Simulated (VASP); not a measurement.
Sn16O17 (a cell with a defect): single point with PBE

System: Sn16O17 (a cell with a defect).

```
CELL_PARAMETERS angstrom
-7.73653 0.00000 -5.06624
7.73653 0.00000 -5.06624
0.00000 -7.73653 5.06624
ATOMIC_POSITIONS crystal
Sn 0.25571 0.75571 0.25000
Sn 0.50452 0.00491 0.75000
Sn 0.50452 0.50452 0.24962
Sn 0.00491 0.00491 0.25038
Sn 0.25411 0.25411 0.75000
Sn 0.78825 0.78825 0.75000
Sn 0.75571 0.25571 0.25000
Sn 0.00491 0.50452 0.75000
Sn 0.73263 0.49153 0.99110
Sn 0.98913 0.73044 0.49131
Sn 0.98913 0.24782 0.00869
Sn 0.49153 0.73263 0.99110
Sn 0.73044 0.98913 0.49131
Sn 0.25043 0.49153 0.50890
Sn 0.24782 0.98913 0.00869
Sn 0.49153 0.25043 0.50890
O 0.74514 0.49622 0.25082
O 0.99788 0.74884 0.75000
O 0.99540 0.24433 0.24918
O 0.49622 0.74514 0.25082
O 0.74884 0.99788 0.75000
O 0.24301 0.49420 0.75000
O 0.24433 0.99540 0.24918
O 0.49420 0.24301 0.75000
O 0.74884 0.74884 0.50096
O 0.99788 0.99788 0.99904
O 0.99540 0.49622 0.50108
O 0.49622 0.99540 0.50108
O 0.74514 0.24433 0.99892
O 0.24433 0.74514 0.99892
O 0.24301 0.24301 0.49880
O 0.49420 0.49420 0.00120
O 0.59552 0.59552 0.75000
```

This cell differs from its parent crystal: with an interstitial atom, then relaxed in part.

| Property | Result |
| --- | --- |
| Program | VASP 6.6.1 |
| Task | single point |
| Functional | PBE |
| Potentials or basis | VASP PAW PBE potentials, release 64 (Sn_d, O) |
| Cutoff | 520 eV |
| k mesh | 3 × 3 × 3 |
| Occupations | gaussian, width 0.02 eV |
| Spin | collinear spin |
| Dipole correction | no |
| Charge | -1 |
| Further INCAR settings | LREAL = Auto; ALGO = Normal; EDIFF = 1e-07; NBANDS = 189; NELECT = 327.0 |

| Property | Result |
| --- | --- |
| Largest force | 0.127 eV/Å |
| Net moment | 0.00 μB per cell |
| Valence electrons inside the program's atomic spheres | Sn 12.09, 12.32, 12.06, 12.10 (each value once); O 4.99, 5.00, 4.93 (each value once) |

Forces in eV/Å, atoms in the order of the input:
```
Sn   0.000  0.000  0.062
Sn  -0.002  0.000  0.060
Sn   0.000 -0.002  0.060
Sn   0.000  0.002  0.060
Sn   0.000  0.000  0.056
Sn   0.000  0.000  0.013
Sn   0.000  0.000  0.062
Sn   0.002  0.000  0.060
Sn  -0.007 -0.007 -0.056
Sn   0.007 -0.007 -0.072
Sn  -0.007  0.007 -0.072
Sn   0.007 -0.007 -0.056
Sn  -0.007 -0.007 -0.072
Sn   0.007  0.007 -0.056
Sn   0.007  0.007 -0.072
Sn  -0.007  0.007 -0.056
O   -0.003  0.001  0.004
O   -0.052  0.000 -0.022
O    0.003 -0.001  0.004
O    0.003  0.001  0.004
O    0.052  0.000 -0.022
O    0.012  0.000  0.002
O   -0.003 -0.001  0.004
O   -0.012  0.000  0.002
O    0.000  0.052 -0.022
O    0.000 -0.052 -0.022
O   -0.001  0.003  0.004
O    0.001  0.003  0.004
O    0.001 -0.003  0.004
O   -0.001 -0.003  0.004
O    0.000  0.012  0.002
O    0.000 -0.012  0.002
O    0.000  0.000  0.127
```

Levels at points of the mesh, in eV from the Fermi level:
Spin up:
| k point | band 159 | band 160 | band 161 | band 162 | band 163 | band 164 | band 165 | band 166 | band 167 | band 168 |
| --- | --- | --- | --- | --- | --- | --- | --- | --- | --- | --- |
| (0.00, 0.00, 0.00) | -2.97 | -2.95 | -2.61 | -2.61 | -1.37 | -0.45 | -0.45 | 0.17 | 0.52 | 0.58 |
Spin down:
| k point | band 161 | band 162 | band 163 | band 164 | band 165 | band 166 |
| --- | --- | --- | --- | --- | --- | --- |
| (0.00, 0.00, 0.00) | -2.61 | -2.61 | -1.37 | -0.45 | -0.45 | 0.17 |

It took 4 min on 1 × NVIDIA H100 80GB with 1 thread of AMD EPYC 7R13 Processor (Zen 3), with other jobs on the host, peak memory 2.2 GiB.

Caveat: the cell carries a net charge on a neutralising background, which shifts energy and pressure; the cell differs from its parent crystal (with an interstitial atom, then relaxed in part); the cell is charged against a uniform background, so pressure and absolute levels hang on convention; spin-orbit coupling is left out, which moves the levels of the heavy elements.
